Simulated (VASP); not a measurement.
# Ta2SiO3 (R-3m) in VASP: relaxation of cell and atoms with PBE

Aim: the relaxation of cell and atoms of Ta2SiO3 with PBE.

All numbers are computed with VASP 6.6.1; they aren't measurements. Logs are shortened: lines on timing, memory, paths and dates and some standing lists are left out, and cuts for length are marked.

**1. The cell of the first run**

It takes space group R-3m (No. 166, trigonal). Conventional cell: a = 4.864 Å, b = 4.864 Å, c = 14.333 Å, α = 90.00°, β = 90.00°, γ = 120.00°. Within 2.5 Å of Ta (site symmetry 3m) lie 3 O at 1.88 Å. Within 3.7 Å of Si (site symmetry -3m) lie 6 O at 2.77 Å and 8 Ta at 3.03 to 3.65 Å. O (site symmetry 2/m) has 2 Ta at 1.88 Å and 4 O at 2.43 Å within 2.5 Å.

The cell was generated, and may not be a known phase.

**2. Relaxation of cell and atoms, PBE**

INCAR

```
SYSTEM = Ta2SiO3
PREC = Accurate
ENCUT = 600
EDIFF = 1E-6
ISMEAR = 0
SIGMA = 0.1
LREAL = .False.
LASPH = .True.
NELM = 60
ALGO = Fast
ISIF = 3
LWAVE = .False.
LCHARG = .False.
GGA = PE
IBRION = 2
NSW = 100
EDIFFG = -0.01
```

KPOINTS

```
regular mesh
0
Gamma
  12 12 12
  0 0 0
```

POSCAR

```
Ta2SiO3
1.0
    2.4320143211      1.4041241229      4.7777386212
   -2.4320143211      1.4041241229      4.7777386212
    0.0000000000     -2.8082482459      4.7777386212
Ta Si O
2 1 3
Direct
    0.7456685360      0.7456685360      0.7456685360
    0.2543314640      0.2543314640      0.2543314640
    0.0000000000      0.0000000000      0.0000000000
    0.0000000000      0.5000000000      0.0000000000
    0.5000000000      0.0000000000      0.0000000000
    0.0000000000      0.0000000000      0.5000000000
```

Potentials or basis: VASP PAW PBE potentials, release 64 (Ta_pv, Si, O).

Command:

```bash
$ cat potpaw_PBE.64/Ta_pv/POTCAR potpaw_PBE.64/Si/POTCAR potpaw_PBE.64/O/POTCAR > POTCAR
$ mpirun -np 1 vasp_std > vasp.out
```

OUTCAR:

```text
SYSTEM = Ta2SiO3
   PREC = Accurate
   ENCUT = 600
   EDIFF = 1E-6
   ISMEAR = 0
   LREAL = .False.
   LASPH = .True.
   NELM = 60
   ISIF = 3
   GGA = PE
   IBRION = 2
   NSW = 100
   EDIFFG = -0.01

 ion  position               nearest neighbor table
   1  0.746  0.746  0.746-   6 1.88   5 1.88   4 1.88   3 3.03   3 3.03   3 3.03
   2  0.254  0.254  0.254-   6 1.88   5 1.88   4 1.88   3 3.03   3 3.03   3 3.03
   3  0.000  0.000  0.000-   1 3.03   2 3.03   1 3.03   1 3.03   2 3.03   2 3.03
   4  0.000  0.500  0.000-   1 1.88   2 1.88
   5  0.500  0.000  0.000-   1 1.88   2 1.88
   6  0.000  0.000  0.500-   1 1.88   2 1.88

  LATTYP: Found a trigonal (rhomboedric) cell.
 ALAT       =     5.5419350901
 COS(alpha) =     0.6148415928

  Lattice vectors:

 A1 = (   2.4320143211,   1.4041241229,   4.7777386212)
 A2 = (  -2.4320143211,   1.4041241229,   4.7777386212)
 A3 = (   0.0000000000,  -2.8082482459,   4.7777386212)

Analysis of symmetry for initial positions (statically):
=====================================================================
 Subroutine PRICEL returns:
 Original cell was already a primitive cell.

 Routine SETGRP: Setting up the symmetry group for a
 trigonal (rhombohedral) supercell.

 Subroutine GETGRP returns: Found 12 space group operations
 (whereof 12 operations were pure point group operations)
 out of a pool of 12 trial point group operations.

The static configuration has the point symmetry D_3d.

Analysis of symmetry for dynamics (positions and initial velocities):
=====================================================================
 Subroutine PRICEL returns:
 Original cell was already a primitive cell.

 Routine SETGRP: Setting up the symmetry group for a
 trigonal (rhombohedral) supercell.

 Subroutine GETGRP returns: Found 12 space group operations
 (whereof 12 operations were pure point group operations)
 out of a pool of 12 trial point group operations.

The dynamic configuration has the point symmetry D_3d.

 Subroutine INISYM returns: Found 12 space group operations
 (whereof 12 operations are pure point group operations),
 and found     1 'primitive' translations

----------------------------------------------------------------------------------------

                                     Primitive cell

  volume of cell :      97.8916

[... 103 lines left out ...]
   ISYM   =      2    0-nonsym 1-usesym 2-fastsym
   POTIM  = 0.5000    time-step for ionic-motion
   TEBEG  =    0.0;   TEEND  =   0.0 temperature during run
   PSTRESS=    0.0 pullay stress
   NELECT =      44.0000    total number of electrons
   NUPDOWN=      -1.0000    fix difference up-down
   EMIN   =  10.00;   EMAX   =-10.00  energy-range for DOS
   EFERMI =   0.00;   METHOD = LEGACY
   ISMEAR =     0;   SIGMA  =   0.10  broadening in eV -4-tet -1-fermi 0-gaus
   EFERMI_NEDOS =   21; number of points for ismear=-14 and -15
   IALGO  =     68    algorithm
   IMIX   =      4    mixing-type and parameters
     AMIX     =   0.40;   BMIX     =  1.00
     AMIX_MAG =   1.60;   BMIX_MAG =  1.00
  volume/ion in A,a.u.               =      16.32       110.10
  Fermi-wavevector in a.u.,A,eV,Ry     =   1.254038  2.369788 21.396670  1.572611
  Thomas-Fermi vector in A             =   2.387862
   LORBIT       =      0    0 simple, 1 ext, 2 COOP (PROOUT), +10 PAW based schemes
   GGA     = PE    functional components
   LHFCALC =     F    Hartree Fock is set to
   AEXX    =    0.0000 exact exchange contribution
   IVDW    =     0    specifies the selected vdW correction
   LEPSILON=     F    determine dielectric tensor
   LRPA    =     F    only Hartree local field effects (RPA)
 conjugate gradient relaxation of ions
 non-spin polarized calculation
 RMM-DIIS sequential band-by-band and
 Gauss-broadening in eV      SIGMA  =   0.10
  energy-cutoff  :      600.00
  volume of cell :       97.89
 maximum number of plane-waves:      3290
 NGX is ok and might be reduce to    48

--------------------------------------- Ionic step        1  -------------------------------------------

 number of electron      44.0000004 magnetization

 Free energy of the ion-electron system (eV)
  ---------------------------------------------------
  ext. energy  EPLUGINS =         0.00000000
  ---------------------------------------------------
  free energy    TOTEN  =       -50.61609971 eV

  energy without entropy =      -50.60915338  energy(sigma->0) =      -50.61262654

------------------------ aborting loop because EDIFF is reached ----------------------------------------

  FORCE on cell =-STRESS in cart. coord.  units (eV):
  Direction    XX          YY          ZZ          XY          YZ          ZX
  --------------------------------------------------------------------------------------
  -------------------------------------------------------------------------------------
  Total        0.3007546      0.3007546      0.6131619      0.0000000     -0.0000000      0.0000000
  in kB        4.9224080      4.9224080     10.0355331      0.0000000     -0.0000000      0.0000000
  external PRESSURE =       6.6267830 kB  Pullay stress =       0.0000000 kB
[... 67 lines left out ...]
--------------------------------------- Ionic step        3  -------------------------------------------

 number of electron      44.0000005 magnetization

 Free energy of the ion-electron system (eV)
  ---------------------------------------------------
  ext. energy  EPLUGINS =         0.00000000
  ---------------------------------------------------
  free energy    TOTEN  =       -50.61709337 eV

  energy without entropy =      -50.60995409  energy(sigma->0) =      -50.61352373

 E-fermi :   4.3207     XC(G=0): -10.2356

 val. band max:        4.3178075909   @ k =   0.3333   0.3333  -0.0000
 cond. band min:       4.3275672767   @ k =  -0.3333   0.3333   0.3333
 fundamental gap:      0.0097596858
 Fermi energy:         4.3206766371

 k-point     1 :       0.0000    0.0000    0.0000
  band No.  band energies     occupation
      1     -31.9400      2.00000
      2     -31.9185      2.00000
      3     -31.9185      2.00000
      4     -31.8239      2.00000
      5     -31.8239      2.00000
      6     -31.7807      2.00000
[... 685 lines left out ...]
     25       5.8891      0.00000
     26       6.1874      0.00000

 [... further k-points ...]

------------------------ aborting loop because EDIFF is reached ----------------------------------------

  FORCE on cell =-STRESS in cart. coord.  units (eV):
  Direction    XX          YY          ZZ          XY          YZ          ZX
  --------------------------------------------------------------------------------------
  -------------------------------------------------------------------------------------
  Total        0.0048273      0.0048273     -0.0306006      0.0000000      0.0000000      0.0000000
  in kB        0.0788302      0.0788302     -0.4997088      0.0000000      0.0000000      0.0000000
  external PRESSURE =      -0.1140161 kB  Pullay stress =       0.0000000 kB
[... 21 lines left out ...]
  FREE ENERGIE OF THE ION-ELECTRON SYSTEM (eV)
  ---------------------------------------------------
  free  energy   TOTEN  =       -50.6170933675 eV

  energy  without entropy=      -50.6099540892  energy(sigma->0) =      -50.61352373

 reached required accuracy - stopping structural energy minimisation
```

Wall time 32 min (1 thread of Oxide Virtual Turin-like, shared host); peak memory 0.7 GiB.

Results:

```yaml
Free_energy: -50.6171 eV
Relaxed_volume: 16.35 Å³/atom
Relaxed_cell: a = 5.547 Å, b = 5.547 Å, c = 5.547 Å, α = 52.04°, β = 52.04°, γ = 52.04°
Space_group_after_relaxing_to_0.1_Å: R-3m (No. 166)
Energy_gained_by_relaxing: 0.2 meV/atom
Ionic_steps: 3
Pressure_after_relaxing: 0.0 GPa
Largest_force_after_relaxing: 0.009 eV/Å
Band_gap_on_the_k_mesh: zero (bands 22 and 23 overlap by 0.37 eV)
```

Forces in eV/Å, atoms in the order of the input:
```
Ta   0.000  0.000 -0.009
Ta   0.000  0.000  0.009
Si   0.000  0.000  0.000
O    0.000  0.000  0.000
O    0.000  0.000  0.000
O    0.000  0.000  0.000
```

The path:
```
step  energy change (eV)  largest force (eV/Å)  pressure (GPa)  volume (Å³)
   1              0.0000                0.2086            0.66        97.89
   2              0.0099                0.6391           -2.18        98.85
   3             -0.0010                0.0092           -0.01        98.11
```

Final structure:
```
Ta Si O
1.0
     2.43337    1.40491    4.78317
    -2.43337    1.40491    4.78317
     0.00000   -2.80981    4.78317
Ta Si O
2 1 3
Cartesian
  0.0000 0.0000 10.6976
  0.0000 0.0000 3.6519
  0.0000 0.0000 0.0000
  -1.2167 0.7025 2.3916
  1.2167 0.7025 2.3916
  0.0000 -1.4049 2.3916
```

Levels at points of the mesh, in eV from the Fermi level:
```
           k point  band 20  band 21  band 22  band 23  band 24  band 25
(0.00, 0.00, 0.00)    -0.57    -0.57    -0.23    -0.23     0.27     0.27
(0.50, 0.00, 0.00)    -2.54    -0.85    -0.71     1.13     1.44     1.61
(0.50, 0.50, 0.00)    -2.70    -2.57    -0.27    -0.15     0.89     1.14
(0.50, 0.50, 0.50)    -2.72    -2.43    -1.95     1.43     1.43     1.47
```

Caveat: spin-orbit coupling is left out, which moves the levels of the heavy elements.
